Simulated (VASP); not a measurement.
# CdSe: single point with PBEsol

CdSe:

```xyz
4
Lattice="4.3000 0.0000 0.0000 -2.1500 3.7239 0.0000 0.0000 0.0000 7.0200" Properties=species:S:1:pos:R:3 pbc="T T T"
Cd    2.1500    1.2413    3.5100
Cd    0.0000    2.4826    0.0000
Se    2.1500    1.2413    6.2127
Se    0.0000    2.4826    2.7027
```

```
Program                : VASP 6.6.1
Task                   : single point
Functional             : PBEsol
Potentials or basis    : VASP PAW PBE potentials, release 64 (Cd, Se)
Cutoff                 : 520 eV
k mesh                 : 7 × 7 × 4
Occupations            : fermi-dirac, width 0.05 eV
Spin                   : non-collinear spin, zero start, spin-orbit coupling
Starting moments       : [[0.0, 0.0, 0.0], [0.0, 0.0, 0.0], [0.0, 0.0, 0.0], [0.0, 0.0, 0.0]] μB
Dipole correction      : no
Further INCAR settings : ALGO = Normal; EDIFF = 1e-06; NBANDS = 50
```

```yaml
Pressure: 0.5 GPa
Largest_force: 0.274 eV/Å
Net_moment: 0.00 μB per cell
Valence_electrons_inside_the_program's_atomic_spheres: Cd 10.32; Se 3.85
```

Forces on the atoms (eV/Å):
```
Cd   0.000  0.000  0.274
Cd   0.000  0.000  0.274
Se   0.000  0.000 -0.274
Se   0.000  0.000 -0.274
```

Stress tensor (GPa, compression positive):
```
 1.11  0.00  0.00
 0.00  1.11  0.00
 0.00  0.00 -0.78
```

Moments on the atoms (μB; x, y, z):
```
Cd  0.00 0.00 0.00
Cd  0.00 0.00 0.00
Se  0.00 0.00 0.00
Se  0.00 0.00 0.00
```

Run time: 5.5 min on 1 thread of Intel(R) Xeon(R) Platinum 8488C (Sapphire Rapids) (shared host), peak memory 0.58 GiB.

Caveat: the PAW data sets were made with another functional, which shifts forces and pressure a little.
